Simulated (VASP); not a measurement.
# AlNi (P2/m) in VASP: single point with PBEsol

Aim: the single point of AlNi with PBEsol.

All numbers are computed with VASP 6.6.1; they aren't measurements. Logs are shortened: lines on timing, memory, paths and dates and some standing lists are left out, and cuts for length are marked.

**1. The cell of the first run**

The typed cell holds 2 atoms: a = 2.976 Å, b = 4.209 Å, c = 2.881 Å, α = 43.13°, β = 90.00°, γ = 90.00°.

**2. Single point, PBEsol**

File INCAR:

```
SYSTEM = AlNi
ALGO = Normal
EDIFF = 1E-6
ENCUT = 600
GGA = PS
GGA_COMPAT = .False.
ISIF = 2
ISMEAR = 0
LASPH = .True.
LCHARG = .True.
LELF = .True.
LREAL = .False.
LVHAR = .True.
LWAVE = .False.
NBANDS = 14
NELM = 120
PREC = Accurate
SIGMA = 0.1
```

File KPOINTS:

```
k-points
0
Gamma
  12 8 18
  0 0 0
```

File POSCAR:

```
AlNi
1.0
    2.9764078219      0.0000000000      0.0000000000
    0.0000000000      4.2092758387     -0.0019894550
    0.0000000000      2.1037252589      1.9687201749
Al Ni
1 1
Direct
    0.0000000000      0.0000000000      0.0000000000
    0.5000000000      0.5000000000      0.0000000000
```

Potentials or basis: VASP PAW PBE potentials, release 64 (Al, Ni).

The run is started by

```bash
$ cat potpaw_PBE.64/Al/POTCAR potpaw_PBE.64/Ni/POTCAR > POTCAR
$ mpirun -np 1 vasp_std > vasp.out
```

OUTCAR:

```text
SYSTEM = AlNi
   EDIFF = 1E-6
   ENCUT = 600
   GGA = PS
   ISIF = 2
   ISMEAR = 0
   LASPH = .True.
   LREAL = .False.
   NELM = 120
   PREC = Accurate

 ion  position               nearest neighbor table
   1  0.000  0.000  0.000-   2 2.47   2 2.47   2 2.47   2 2.47   2 2.58   2 2.58   2 2.58   2 2.58

   2  0.500  0.500  0.000-   1 2.47   1 2.47   1 2.47   1 2.47   1 2.58   1 2.58   1 2.58   1 2.58

  LATTYP: Found a simple monoclinic cell.
 ALAT       =     2.8812356884
 B/A-ratio  =     1.0330317072
 C/A-ratio  =     1.0009343681
 COS(beta)  =    -0.0661578875

  Lattice vectors:

 A1 = (   0.0000000000,   2.1037252589,   1.9687201749)
 A2 = (  -2.9764078219,   0.0000000000,   0.0000000000)
 A3 = (   0.0000000000,  -2.1055505798,   1.9707096299)

Analysis of symmetry for initial positions (statically):
=====================================================================
 Subroutine PRICEL returns:
 Original cell was already a primitive cell.

 Routine SETGRP: Setting up the symmetry group for a
 simple monoclinic supercell.

 Subroutine GETGRP returns: Found  4 space group operations
 (whereof  4 operations were pure point group operations)
 out of a pool of  4 trial point group operations.

The static configuration has the point symmetry C_2h.

Analysis of symmetry for dynamics (positions and initial velocities):
=====================================================================
 Subroutine PRICEL returns:
 Original cell was already a primitive cell.

 Routine SETGRP: Setting up the symmetry group for a
 simple monoclinic supercell.

 Subroutine GETGRP returns: Found  4 space group operations
 (whereof  4 operations were pure point group operations)
 out of a pool of  4 trial point group operations.

The dynamic configuration has the point symmetry C_2h.

 Subroutine INISYM returns: Found  4 space group operations
 (whereof  4 operations are pure point group operations),
 and found     1 'primitive' translations

----------------------------------------------------------------------------------------

                                     Primitive cell

  volume of cell :      24.6776

  direct lattice vectors                    reciprocal lattice vectors
     2.976407822  0.000000000  0.000000000     0.335975464  0.000000000  0.000000000
     0.000000000  4.209275839 -0.001989455     0.000000000  0.237450632 -0.253733821
     0.000000000  2.103725259  1.968720175     0.000000000  0.000239951  0.507687797

  length of vectors
     2.976407822  4.209276309  2.881235688     0.335975464  0.347510654  0.507687853

  position of ions in fractional coordinates (direct lattice)
     0.000000000  0.000000000  0.000000000
     0.500000000  0.500000000  1.000000000

  ion indices of the primitive-cell ions
   primitive index   ion index
                 1           1
                 2           2

----------------------------------------------------------------------------------------

 KPOINTS: k-points

Automatic generation of k-mesh.
 Grid dimensions read from file:
 generate k-points for:   12    8   18

 Generating k-lattice:

  Cartesian coordinates                     Fractional coordinates (reciprocal lattice)
     0.027997955  0.000000000  0.000000000     0.083333333  0.000000000  0.000000000
     0.000000000  0.029681329 -0.031716728     0.000000000  0.125000000  0.000000000
     0.000000000  0.000013331  0.028204878     0.000000000 -0.000000000  0.055555556

  Length of vectors
     0.027997955  0.043438832  0.028204881

  Shift w.r.t. Gamma in fractional coordinates (k-lattice)
     0.000000000  0.000000000  0.000000000

 Subroutine IBZKPT returns following result:
 ===========================================

 Found    518 irreducible k-points:

 Following reciprocal coordinates:
            Coordinates               Weight
  0.000000  0.000000  0.000000      1.000000
  0.083333  0.000000  0.000000      2.000000
  0.166667  0.000000  0.000000      2.000000
  0.250000  0.000000  0.000000      2.000000
  0.333333  0.000000  0.000000      2.000000
  0.416667  0.000000  0.000000      2.000000
[... 16 lines left out ...]
  0.083333  0.375000  0.000000      4.000000
  0.166667  0.375000  0.000000      4.000000
 [... further k-points ...]
   k-points           NKPTS =    518   k-points in BZ     NKDIM =    518   number of bands    NBANDS=     14
   number of dos      NEDOS =    301   number of ions     NIONS =      2
   total plane-waves  NPLWV =  20736
   dimension x,y,z NGX =    24 NGY =   36 NGZ =   24
   dimension x,y,z NGXF=    48 NGYF=   72 NGZF=   48
   ions per type =               1   1
   NGX,Y,Z   is equivalent  to a cutoff of  13.41, 14.22, 13.85 a.u.
   NGXF,Y,Z  is equivalent  to a cutoff of  26.81, 28.44, 27.70 a.u.
 SYSTEM =  AlNi
   PREC   = accura    normal or accurate (medium, high low for compatibility)
   ISTART =      0    job   : 0-new  1-cont  2-samecut
   ICHARG =      2    charge: 1-file 2-atom 10-const
   ISPIN  =      1    spin polarized calculation?
   LNONCOLLINEAR =      F non collinear calculations
   LSORBIT =      F    spin-orbit coupling
   LASPH  =      T    aspherical Exc in radial PAW
   ENCUT  =  600.0 eV  44.10 Ry    6.64 a.u.   5.94  8.41  5.75*2*pi/ulx,y,z
   NELM   =    120;   NELMIN=  2; NELMDL= -5     # of ELM steps
   EDIFF  = 0.1E-05   stopping-criterion for ELM
   LREAL  =      F    real-space projection
   EDIFFG = 0.1E-04   stopping-criterion for IOM
   NSW    =      0    number of steps for IOM
   IBRION =     -1    ionic relax: 0-MD 1-quasi-New 2-CG
   NFREE  =      0    steps in history (QN), initial steepest desc. (CG)
   ISIF   =      2    stress and relaxation
   ISYM   =      2    0-nonsym 1-usesym 2-fastsym
   POTIM  = 0.5000    time-step for ionic-motion
   TEBEG  =    0.0;   TEEND  =   0.0 temperature during run
   PSTRESS=    0.0 pullay stress
   NELECT =      13.0000    total number of electrons
   NUPDOWN=      -1.0000    fix difference up-down
   EMIN   =  10.00;   EMAX   =-10.00  energy-range for DOS
   EFERMI =   0.00;   METHOD = LEGACY
   ISMEAR =     0;   SIGMA  =   0.10  broadening in eV -4-tet -1-fermi 0-gaus
   EFERMI_NEDOS =   21; number of points for ismear=-14 and -15
   IALGO  =     38    algorithm
   IMIX   =      4    mixing-type and parameters
     AMIX     =   0.40;   BMIX     =  1.00
     AMIX_MAG =   1.60;   BMIX_MAG =  1.00
  volume/ion in A,a.u.               =      12.34        83.27
  Fermi-wavevector in a.u.,A,eV,Ry     =   1.322173  2.498544 23.784904  1.748141
  Thomas-Fermi vector in A             =   2.451873
   LORBIT       =      0    0 simple, 1 ext, 2 COOP (PROOUT), +10 PAW based schemes
   GGA     = PS    functional components
   LHFCALC =     F    Hartree Fock is set to
   AEXX    =    0.0000 exact exchange contribution
   IVDW    =     0    specifies the selected vdW correction
   LEPSILON=     F    determine dielectric tensor
   LRPA    =     F    only Hartree local field effects (RPA)
 non-spin polarized calculation
 Gauss-broadening in eV      SIGMA  =   0.10
  energy-cutoff  :      600.00
  volume of cell :       24.68
 maximum number of plane-waves:       844
 NGX is ok and might be reduce to    24

 number of electron      12.9999991 magnetization

 Free energy of the ion-electron system (eV)
  ---------------------------------------------------
  ext. energy  EPLUGINS =         0.00000000
  ---------------------------------------------------
  free energy    TOTEN  =       -11.51934764 eV

  energy without entropy =      -11.51525408  energy(sigma->0) =      -11.51730086

 E-fermi :   9.4841     XC(G=0): -12.0127

 val. band max:        9.4813455903   @ k =   0.1667   0.1250   0.3889
 cond. band min:       9.4952024997   @ k =   0.1667  -0.2500   0.3333
 fundamental gap:      0.0138569094
 Fermi energy:         9.4840709232

 k-point     1 :       0.0000    0.0000    0.0000
  band No.  band energies     occupation
      1      -1.4143      2.00000
      2       6.3757      2.00000
      3       6.4260      2.00000
      4       7.8932      2.00000
      5       8.0471      2.00000
      6       8.0574      2.00000
      7      14.1014      0.00000
      8      15.0591      0.00000
      9      15.5053      0.00000
     10      17.3587      0.00000
     11      17.7072      0.00000
     12      22.7308      0.00000
     13      29.7633      0.00000
     14      29.9029      0.00000

 k-point     2 :       0.0833    0.0000    0.0000
  band No.  band energies     occupation
      1      -1.2945      2.00000
      2       6.3538      2.00000
      3       6.4513      2.00000
      4       7.8446      2.00000
      5       8.0154      2.00000
      6       8.0518      2.00000
      7      13.0479      0.00000
      8      15.2198      0.00000
      9      15.6552      0.00000
     10      17.7122      0.00000
     11      18.3979      0.00000
     12      23.0515      0.00000
     13      28.4890      0.00000
     14      28.6422      0.00000

 k-point     3 :       0.1667    0.0000    0.0000
  band No.  band energies     occupation
      1      -0.9373      2.00000
      2       6.2398      2.00000
      3       6.5213      2.00000
      4       7.7175      2.00000
      5       7.9048      2.00000
      6       8.0646      2.00000
      7      11.3603      0.00000
      8      15.6839      0.00000
      9      16.0905      0.00000
     10      17.7269      0.00000
     11      19.9265      0.00000
     12      24.1604      0.00000
     13      26.5447      0.00000
     14      26.7171      0.00000
[... 324 lines left out ...]
 k-point    23 :       0.0833    0.3750    0.0000
  band No.  band energies     occupation
      1       1.2000      2.00000
      2       4.8701      2.00000
      3       6.7868      2.00000
      4       7.2646      2.00000
      5       7.5036      2.00000
      6       8.0217      2.00000
      7       9.2031      1.99993
      8      15.6371      0.00000
      9      17.8415      0.00000
     10      18.7081      0.00000
     11      20.9018      0.00000
     12      22.2639      0.00000
     13      22.8146      0.00000
     14      26.1761      0.00000

 k-point    24 :       0.1667    0.3750    0.0000
  band No.  band energies     occupation
      1       1.5194      2.00000
      2       5.0703      2.00000
      3       6.7816      2.00000
      4       7.1971      2.00000
      5       7.5312      2.00000
      6       7.9187      2.00000
      7       9.2709      1.99743
      8      13.8885      0.00000
      9      17.4439      0.00000
     10      18.6166      0.00000
     11      20.8839      0.00000
     12      22.5204      0.00000
     13      24.4070      0.00000
     14      26.5821      0.00000

 [... further k-points ...]

------------------------ aborting loop because EDIFF is reached ----------------------------------------

  FORCE on cell =-STRESS in cart. coord.  units (eV):
  Direction    XX          YY          ZZ          XY          YZ          ZX
  --------------------------------------------------------------------------------------
  -------------------------------------------------------------------------------------
  Total       -1.2562573     -2.1137087      0.0132018      0.0000000      0.0033854      0.0000000
  in kB      -81.5616656   -137.2311244      0.8571172      0.0000000      0.2197922      0.0000000
  external PRESSURE =     -72.6452243 kB  Pullay stress =       0.0000000 kB

 VOLUME and BASIS-vectors are now :
 -----------------------------------------------------------------------------
  energy-cutoff  :      600.00
  volume of cell :       24.68
      direct lattice vectors                 reciprocal lattice vectors
     2.976407822  0.000000000  0.000000000     0.335975464  0.000000000  0.000000000
     0.000000000  4.209275839 -0.001989455     0.000000000  0.237450632 -0.253733821
     0.000000000  2.103725259  1.968720175     0.000000000  0.000239951  0.507687797

 POSITION                                       TOTAL-FORCE (eV/Angst)
 -----------------------------------------------------------------------------------
      0.00000      0.00000      0.00000         0.000000      0.000000      0.000000
      1.48820      2.10464     -0.00099         0.000000      0.000000      0.000000
 -----------------------------------------------------------------------------------
    total drift:                                0.000000     -0.000000     -0.000000

  FREE ENERGIE OF THE ION-ELECTRON SYSTEM (eV)
  ---------------------------------------------------
  free  energy   TOTEN  =       -11.5193476432 eV

  energy  without entropy=      -11.5152540795  energy(sigma->0) =      -11.51730086
```

Run time: 2 min. Hardware: 1 thread of Intel Xeon (Emerald Rapids), shared host; peak memory 0.35 GiB.

What came out:

```yaml
Free_energy: -11.5193 eV
Pressure: -7.3 GPa
Band_gap_on_the_k_mesh: zero (an odd number of electrons rules out a gap without spin polarisation)
```

Stress tensor (GPa, compression positive):
```
 -8.16   0.00   0.00
  0.00 -13.72   0.02
  0.00   0.02   0.09
```

Caveat: the stress differs along the axes, from -14 to 0 GPa; the PAW data sets were made with another functional, which shifts forces and pressure a little. Spin polarisation is off, so any magnetic state and its effect on volume and gap are missing.
